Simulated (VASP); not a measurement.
# TiBr (P4/mmm) in VASP: further runs

The runs below take TiBr through single point, relaxation of cell and atoms, with PBE.

Program: VASP 6.6.1. These are calculated values, not measurements. Logs are shortened: lines on timing, memory, paths and dates and some standing lists are left out, and cuts for length are marked.

## (1) The cell of the first run

Symmetry: P4/mmm, No. 123, tetragonal system. Conventional cell: a = 4.114 Å, b = 4.114 Å, c = 3.278 Å, α = 90.00°, β = 90.00°, γ = 90.00°. Ti (site symmetry 4/mmm) has 6 Ti at 3.28 to 4.11 Å and 8 Br at 3.34 Å within 4.3 Å. Within 4.3 Å of Br (site symmetry 4/mmm) lie 6 Br at 3.28 to 4.11 Å and 8 Ti at 3.34 Å.

The cell was generated, and may not be a known phase.

## (2) Single point, PBE, collinear spin

File INCAR:

```
PREC     = Accurate       # precision mode
ENCUT    = 520            # plane-wave cutoff, eV
EDIFF    = 1E-6           # SCF threshold, eV
ISMEAR   = 0              # smearing method
SIGMA    = 0.1            # smearing width, eV
LREAL    = False          # projectors in reciprocal space
LASPH    = True           # aspherical terms in the spheres
NELM     = 150            # most SCF steps
ALGO     = Normal         # electronic algorithm
ISIF     = 2              # what is computed and relaxed
LWAVE    = False          # write WAVECAR
LCHARG   = False          # write CHGCAR
ISPIN    = 2              # spin polarisation
MAGMOM   = 1 0            # initial moments
LORBIT   = 11             # projections on sites
LMAXMIX  = 4              # l up to which the mixer works
GGA      = PE             # functional
NBANDS   = 20             # bands
```

File KPOINTS:

```
Automatic mesh
0
Gamma
  4 4 6
```

File POSCAR:

```
TiBr
1.0
    4.1136656600      0.0000000000      0.0000000000
    0.0000000000      4.1136656600      0.0000000000
    0.0000000000      0.0000000000      3.2782403500
Ti Br
1 1
Direct
    0.0000000000      0.0000000000      0.0000000000
    0.5000000000      0.5000000000      0.5000000000
```

Potentials or basis: VASP PAW PBE potentials, release 64 (Ti_sv, Br).

The run is started by

```sh
$ cat potpaw_PBE.64/Ti_sv/POTCAR potpaw_PBE.64/Br/POTCAR > POTCAR
$ mpirun -np 1 vasp_std > vasp.out
```

OUTCAR:

```text
PREC = Accurate
   ENCUT = 520
   EDIFF = 1E-6
   ISMEAR = 0
   LREAL = False
   LASPH = True
   NELM = 150
   ISIF = 2
   ISPIN = 2
   LORBIT = 11
   GGA = PE

 ion  position               nearest neighbor table
   1  0.000  0.000  0.000-
   2  0.500  0.500  0.500-

  LATTYP: Found a simple tetragonal cell.
 ALAT       =     4.1136656600
 C/A-ratio  =     0.7969146306

  Lattice vectors:

 A1 = (   4.1136656600,   0.0000000000,   0.0000000000)
 A2 = (   0.0000000000,   4.1136656600,   0.0000000000)
 A3 = (   0.0000000000,   0.0000000000,   3.2782403500)

Analysis of symmetry for initial positions (statically):
=====================================================================
 Subroutine PRICEL returns:
 Original cell was already a primitive cell.

 Routine SETGRP: Setting up the symmetry group for a
 simple tetragonal supercell.

 Subroutine GETGRP returns: Found 16 space group operations
 (whereof 16 operations were pure point group operations)
 out of a pool of 16 trial point group operations.

The static configuration has the point symmetry D_4h.

Analysis of symmetry for dynamics (positions and initial velocities):
=====================================================================
 Subroutine PRICEL returns:
 Original cell was already a primitive cell.

 Routine SETGRP: Setting up the symmetry group for a
 simple tetragonal supercell.

 Subroutine GETGRP returns: Found 16 space group operations
 (whereof 16 operations were pure point group operations)
 out of a pool of 16 trial point group operations.

The dynamic configuration has the point symmetry D_4h.

Analysis of structural, dynamic, and magnetic symmetry:
=====================================================================
 Subroutine PRICEL returns:
 Original cell was already a primitive cell.

 Routine SETGRP: Setting up the symmetry group for a
 simple tetragonal supercell.

 Subroutine GETGRP returns: Found 16 space group operations
 (whereof 16 operations were pure point group operations)
 out of a pool of 16 trial point group operations.

The overall configuration has the point symmetry D_4h.

 Subroutine INISYM returns: Found 16 space group operations
 (whereof 16 operations are pure point group operations),
 and found     1 'primitive' translations

----------------------------------------------------------------------------------------
[... 112 lines left out ...]
     AMIX_MAG =   1.60;   BMIX_MAG =  1.00
  volume/ion in A,a.u.               =      27.74       187.18
  Fermi-wavevector in a.u.,A,eV,Ry     =   1.145407  2.164505 17.850256  1.311957
  Thomas-Fermi vector in A             =   2.282095
   LORBIT       =     11    0 simple, 1 ext, 2 COOP (PROOUT), +10 PAW based schemes
   GGA     = PE    functional components
   LHFCALC =     F    Hartree Fock is set to
   AEXX    =    0.0000 exact exchange contribution
   IVDW    =     0    specifies the selected vdW correction
   LEPSILON=     F    determine dielectric tensor
   LRPA    =     F    only Hartree local field effects (RPA)
 spin polarized calculation
 Gauss-broadening in eV      SIGMA  =   0.10
  energy-cutoff  :      520.00
  volume of cell :       55.48
 maximum number of plane-waves:      1512
 NGX is ok and might be reduce to    32

 number of electron      19.0000018 magnetization       2.6275987

 Free energy of the ion-electron system (eV)
  ---------------------------------------------------
  ext. energy  EPLUGINS =         0.00000000
  ---------------------------------------------------
  free energy    TOTEN  =        -8.60872382 eV

  energy without entropy =       -8.59489230  energy(sigma->0) =       -8.60180806

 E-fermi :   4.7054     XC(G=0):  -9.0564

 val. band max:        4.7003164066   @ k =   0.2500   0.2500   0.1667
 cond. band min:       4.7502505502   @ k =   0.5000   0.5000   0.3333
 fundamental gap:      0.0499341436
 Fermi energy:         4.7054241224

 spin component 1

 k-point     1 :       0.0000    0.0000    0.0000
  band No.  band energies     occupation
      1     -53.4334      1.00000
      2     -29.7674      1.00000
      3     -29.7673      1.00000
      4     -29.6329      1.00000
      5     -12.0059      1.00000
      6       0.3012      1.00000
[... 528 lines left out ...]
      6      -1.2123      1.00000
[... 12 lines left out ...]
     19      15.5549      0.00000
     20      17.8291      0.00000
 Fermi energy:         4.7054241224

 spin component 2

 k-point     1 :       0.0000    0.0000    0.0000
  band No.  band energies     occupation
      1     -51.6303      1.00000
      2     -27.9395      1.00000
      3     -27.9395      1.00000
      4     -27.8665      1.00000
      5     -11.9952      1.00000
      6       0.3534      1.00000
[... 541 lines left out ...]
     19      16.2723      0.00000
     20      18.0515      0.00000

------------------------ aborting loop because EDIFF is reached ----------------------------------------

  FORCE on cell =-STRESS in cart. coord.  units (eV):
  Direction    XX          YY          ZZ          XY          YZ          ZX
  --------------------------------------------------------------------------------------
  -------------------------------------------------------------------------------------
  Total       -3.0333631     -3.0333631     -0.4183036      0.0000000      0.0000000     -0.0000000
  in kB      -87.6064744    -87.6064744    -12.0810143      0.0000000      0.0000000     -0.0000000
  external PRESSURE =     -62.4313210 kB  Pullay stress =       0.0000000 kB

 VOLUME and BASIS-vectors are now :
 -----------------------------------------------------------------------------
  energy-cutoff  :      520.00
  volume of cell :       55.48
      direct lattice vectors                 reciprocal lattice vectors
     4.113665660  0.000000000  0.000000000     0.243092191  0.000000000  0.000000000
     0.000000000  4.113665660  0.000000000     0.000000000  0.243092191  0.000000000
     0.000000000  0.000000000  3.278240350     0.000000000  0.000000000  0.305041697

 POSITION                                       TOTAL-FORCE (eV/Angst)
 -----------------------------------------------------------------------------------
      0.00000      0.00000      0.00000         0.000000      0.000000      0.000000
      2.05683      2.05683      1.63912         0.000000      0.000000      0.000000
 -----------------------------------------------------------------------------------
    total drift:                                0.000000     -0.000000     -0.000000

  FREE ENERGIE OF THE ION-ELECTRON SYSTEM (eV)
  ---------------------------------------------------
  free  energy   TOTEN  =        -8.6087238199 eV

  energy  without entropy=       -8.5948923027  energy(sigma->0) =       -8.60180806

 total charge

# of ion       s       p       d       tot
------------------------------------------
    1        2.112   5.972   1.992  10.076
    2        1.633   3.150   0.022   4.804
--------------------------------------------------
tot          3.744   9.121   2.014  14.880

 magnetization (x)

# of ion       s       p       d       tot
------------------------------------------
    1        0.044   0.026   1.802   1.871
    2        0.015  -0.043   0.013  -0.015
--------------------------------------------------
tot          0.059  -0.017   1.815   1.857
```

OSZICAR:

```text
N       E                     dE             d eps       ncg     rms          rms(c)
DAV:   1     0.162683126886E+03    0.16268E+03   -0.87716E+03  1920   0.934E+02
DAV:   2     0.441901615594E+01   -0.15826E+03   -0.15067E+03  1960   0.266E+02
DAV:   3    -0.887431232834E+01   -0.13293E+02   -0.13000E+02  2520   0.758E+01
DAV:   4    -0.942579226173E+01   -0.55148E+00   -0.54618E+00  2512   0.131E+01
DAV:   5    -0.943706333236E+01   -0.11271E-01   -0.11261E-01  2428   0.181E+00    0.126E+01
DAV:   6    -0.862108416728E+01    0.81598E+00   -0.11978E+01  2144   0.170E+01    0.661E+00
DAV:   7    -0.850110140439E+01    0.11998E+00   -0.15892E+00  2144   0.854E+00    0.247E+00
DAV:   8    -0.857661655167E+01   -0.75515E-01   -0.13086E-01  2136   0.224E+00    0.145E+00
DAV:   9    -0.858735661901E+01   -0.10740E-01   -0.26112E-02  2376   0.978E-01    0.877E-01
DAV:  10    -0.859960045402E+01   -0.12244E-01   -0.22754E-02  2012   0.668E-01    0.563E-01
DAV:  11    -0.860409196079E+01   -0.44915E-02   -0.36660E-03  2232   0.246E-01    0.421E-01
DAV:  12    -0.860675107022E+01   -0.26591E-02   -0.78287E-02  2032   0.107E+00    0.438E-01
DAV:  13    -0.860852625476E+01   -0.17752E-02   -0.10933E-02  2032   0.477E-01    0.133E-01
DAV:  14    -0.860871312657E+01   -0.18687E-03   -0.11936E-03  2156   0.155E-01    0.310E-02
DAV:  15    -0.860871274817E+01    0.37840E-06   -0.16033E-04  2084   0.622E-02    0.254E-02
DAV:  16    -0.860872163783E+01   -0.88897E-05   -0.12556E-05  2236   0.177E-02    0.131E-02
DAV:  17    -0.860872339366E+01   -0.17558E-05   -0.12598E-05  2084   0.129E-02    0.989E-03
DAV:  18    -0.860872381994E+01   -0.42628E-06   -0.30179E-06  1824   0.104E-02
   1 F= -.86087238E+01 E0= -.86018081E+01  d E =-.138315E-01  mag=     2.6266
```

It took 20 s on 1 thread of Intel Xeon 6975P-C (Granite Rapids), shared host; peak memory 0.2 GiB.

What came out:

```yaml
Free_energy: -8.6087 eV
Pressure: -6.2 GPa
Net_moment: 2.63 μB per cell
Site_moments: Ti +1.87; Br -0.01 μB
Valence_electrons_inside_the_program's_atomic_spheres: Ti 10.08; Br 4.80
```

Stress tensor (GPa, compression positive):
```
-8.76  0.00  0.00
 0.00 -8.76  0.00
 0.00  0.00 -1.21
```

Caveat: the k points lie up to 0.38 Å⁻¹ apart; semilocal functionals often make such compounds metallic where correlation or magnetic order opens a gap, which also shifts bond lengths.

## (3) Relaxation of cell and atoms, PBE, collinear spin

File INCAR:

```
PREC = Accurate ; ENCUT = 600
EDIFF = 1E-6 ; ISMEAR = 0
SIGMA = 0.1 ; LREAL = F
LASPH = T ; NELM = 150
ALGO = Normal ; ISIF = 3
LWAVE = F ; LCHARG = F
ISPIN = 2 ; MAGMOM = 1 0
LORBIT = 11 ; LMAXMIX = 4
GGA = PE ; IBRION = 2
NSW = 90 ; EDIFFG = -0.04
```

KPOINTS is that of step 2.

POSCAR is that of step 2.

Potentials or basis: VASP PAW PBE potentials, release 64 (Ti_sv, Br).

The run is started by

```sh
$ cat potpaw_PBE.64/Ti_sv/POTCAR potpaw_PBE.64/Br/POTCAR > POTCAR
$ mpirun -np 1 vasp_std > vasp.out
```

OUTCAR:

```text
PREC = Accurate
   ENCUT = 600
   EDIFF = 1E-6
   ISMEAR = 0
   LREAL = F
   LASPH = T
   NELM = 150
   ISIF = 3
   ISPIN = 2
   LORBIT = 11
   GGA = PE
   IBRION = 2
   NSW = 90
   EDIFFG = -0.04

 ion  position               nearest neighbor table
   1  0.000  0.000  0.000-
   2  0.500  0.500  0.500-

  LATTYP: Found a simple tetragonal cell.
 ALAT       =     4.1136656600
 C/A-ratio  =     0.7969146306

  Lattice vectors:

 A1 = (   4.1136656600,   0.0000000000,   0.0000000000)
 A2 = (   0.0000000000,   4.1136656600,   0.0000000000)
 A3 = (   0.0000000000,   0.0000000000,   3.2782403500)

Analysis of symmetry for initial positions (statically):
=====================================================================
 Subroutine PRICEL returns:
 Original cell was already a primitive cell.

 Routine SETGRP: Setting up the symmetry group for a
 simple tetragonal supercell.

 Subroutine GETGRP returns: Found 16 space group operations
 (whereof 16 operations were pure point group operations)
 out of a pool of 16 trial point group operations.

The static configuration has the point symmetry D_4h.

Analysis of symmetry for dynamics (positions and initial velocities):
=====================================================================
 Subroutine PRICEL returns:
 Original cell was already a primitive cell.

 Routine SETGRP: Setting up the symmetry group for a
 simple tetragonal supercell.

 Subroutine GETGRP returns: Found 16 space group operations
 (whereof 16 operations were pure point group operations)
 out of a pool of 16 trial point group operations.

The dynamic configuration has the point symmetry D_4h.

Analysis of structural, dynamic, and magnetic symmetry:
=====================================================================
 Subroutine PRICEL returns:
 Original cell was already a primitive cell.

 Routine SETGRP: Setting up the symmetry group for a
 simple tetragonal supercell.

[... 108 lines left out ...]
   NFREE  =      1    steps in history (QN), initial steepest desc. (CG)
   ISIF   =      3    stress and relaxation
   ISYM   =      2    0-nonsym 1-usesym 2-fastsym
   POTIM  = 0.5000    time-step for ionic-motion
   TEBEG  =    0.0;   TEEND  =   0.0 temperature during run
   PSTRESS=    0.0 pullay stress
   NELECT =      19.0000    total number of electrons
   NUPDOWN=      -1.0000    fix difference up-down
   EMIN   =  10.00;   EMAX   =-10.00  energy-range for DOS
   EFERMI =   0.00;   METHOD = LEGACY
   ISMEAR =     0;   SIGMA  =   0.10  broadening in eV -4-tet -1-fermi 0-gaus
   EFERMI_NEDOS =   21; number of points for ismear=-14 and -15
   IALGO  =     38    algorithm
   IMIX   =      4    mixing-type and parameters
     AMIX     =   0.40;   BMIX     =  1.00
     AMIX_MAG =   1.60;   BMIX_MAG =  1.00
  volume/ion in A,a.u.               =      27.74       187.18
  Fermi-wavevector in a.u.,A,eV,Ry     =   1.145407  2.164505 17.850256  1.311957
  Thomas-Fermi vector in A             =   2.282095
   LORBIT       =     11    0 simple, 1 ext, 2 COOP (PROOUT), +10 PAW based schemes
   GGA     = PE    functional components
   LHFCALC =     F    Hartree Fock is set to
   AEXX    =    0.0000 exact exchange contribution
   IVDW    =     0    specifies the selected vdW correction
   LEPSILON=     F    determine dielectric tensor
   LRPA    =     F    only Hartree local field effects (RPA)
 conjugate gradient relaxation of ions
 spin polarized calculation
 Gauss-broadening in eV      SIGMA  =   0.10
  energy-cutoff  :      600.00
  volume of cell :       55.48
 maximum number of plane-waves:      1905
 NGX is ok and might be reduce to    36

--------------------------------------- Ionic step        1  -------------------------------------------

 number of electron      19.0000003 magnetization       2.6267484

 Free energy of the ion-electron system (eV)
  ---------------------------------------------------
  ext. energy  EPLUGINS =         0.00000000
  ---------------------------------------------------
  free energy    TOTEN  =        -8.60857151 eV

  energy without entropy =       -8.59474071  energy(sigma->0) =       -8.60165611

 E-fermi :   4.7052     XC(G=0):  -9.0565

 val. band max:        4.7001463928   @ k =   0.2500   0.2500   0.1667
 cond. band min:       4.7500478933   @ k =   0.5000   0.5000   0.3333
 fundamental gap:      0.0499015005
 Fermi energy:         4.7052478848
[... 2730 lines left out ...]
--------------------------------------- Ionic step        8  -------------------------------------------

 number of electron      18.9999997 magnetization       0.0081384

 Free energy of the ion-electron system (eV)
  ---------------------------------------------------
  ext. energy  EPLUGINS =         0.00000000
  ---------------------------------------------------
  free energy    TOTEN  =        -9.48129015 eV

  energy without entropy =       -9.46167233  energy(sigma->0) =       -9.47148124

 E-fermi :   9.4566     XC(G=0): -11.3046

 val. band max:        9.4497818764   @ k =   0.5000   0.2500   0.1667
 cond. band min:       9.4843452141   @ k =   0.5000   0.5000   0.0000
 fundamental gap:      0.0345633377
 Fermi energy:         9.4566434266
[... 848 lines left out ...]
  FREE ENERGIE OF THE ION-ELECTRON SYSTEM (eV)
  ---------------------------------------------------
  free  energy   TOTEN  =        -9.4812901462 eV

  energy  without entropy=       -9.4616723321  energy(sigma->0) =       -9.47148124

 reached required accuracy - stopping structural energy minimisation

 total charge

# of ion       s       p       d       tot
------------------------------------------
    1        2.131   6.046   2.048  10.225
    2        1.609   3.183   0.106   4.898
--------------------------------------------------
tot          3.740   9.228   2.155  15.123

 magnetization (x)

# of ion       s       p       d       tot
------------------------------------------
    1        0.000   0.000   0.007   0.007
    2        0.000  -0.000   0.000   0.000
--------------------------------------------------
tot          0.000  -0.000   0.007   0.008
```

It took 2.6 min on 1 thread of Intel Xeon 6975P-C (Granite Rapids), shared host; peak memory 0.25 GiB.

What came out:

| Property | Result |
| --- | --- |
| Free energy | -9.4813 eV |
| Relaxed volume | 17.61 Å³/atom |
| Relaxed cell | a = 3.291 Å, b = 3.291 Å, c = 3.251 Å, α = 90.00°, β = 90.00°, γ = 90.00° |
| Space group after relaxing (to 0.1 Å) | Pm-3m (No. 221) |
| Energy gained by relaxing | 436.4 meV/atom |
| Ionic steps | 8 |
| Pressure after relaxing | 0.0 GPa |
| Net moment | 0.01 μB per cell |
| Valence electrons inside the program's atomic spheres | Ti 10.22; Br 4.90 |

Stress tensor (GPa, compression positive):
```
-0.05  0.00  0.00
 0.00 -0.05  0.00
 0.00  0.00  0.10
```

Step by step:
| step | energy change (eV) | largest force (eV/Å) | pressure (GPa) | volume (Å³) |
| --- | --- | --- | --- | --- |
| 1 | 0.0000 | 0.0000 | -6.23 | 55.48 |
| 2 | -0.4182 | 0.0000 | -5.40 | 47.20 |
| 3 | 0.0717 | 0.0000 | 44.21 | 26.70 |
| 4 | -0.5752 | 0.0000 | -8.16 | 42.33 |
| 5 | -0.8623 | 0.0000 | 2.58 | 34.02 |
| 6 | -0.8666 | 0.0000 | 0.33 | 35.13 |
| 7 | -0.8671 | 0.0000 | 0.91 | 34.78 |
| 8 | -0.8727 | 0.0000 | 0.00 | 35.21 |

Final structure:
```cif
data_structure
_symmetry_space_group_name_H-M 'P 1'
_symmetry_Int_Tables_number 1
_cell_length_a 3.2911
_cell_length_b 3.2911
_cell_length_c 3.2510
_cell_angle_alpha 90.000
_cell_angle_beta 90.000
_cell_angle_gamma 90.000
_cell_volume 35.21
loop_
_atom_site_label
_atom_site_type_symbol
_atom_site_fract_x
_atom_site_fract_y
_atom_site_fract_z
_atom_site_occupancy
Ti1 Ti 0.00000 0.00000 0.00000 1
Br1 Br 0.50000 0.50000 0.50000 1
```

Caveat: the k points lie up to 0.48 Å⁻¹ apart in the final cell; the volume moved by over 15 % at a fixed basis, so the end points are rough; semilocal functionals often make such compounds metallic where correlation or magnetic order opens a gap, which also shifts bond lengths.
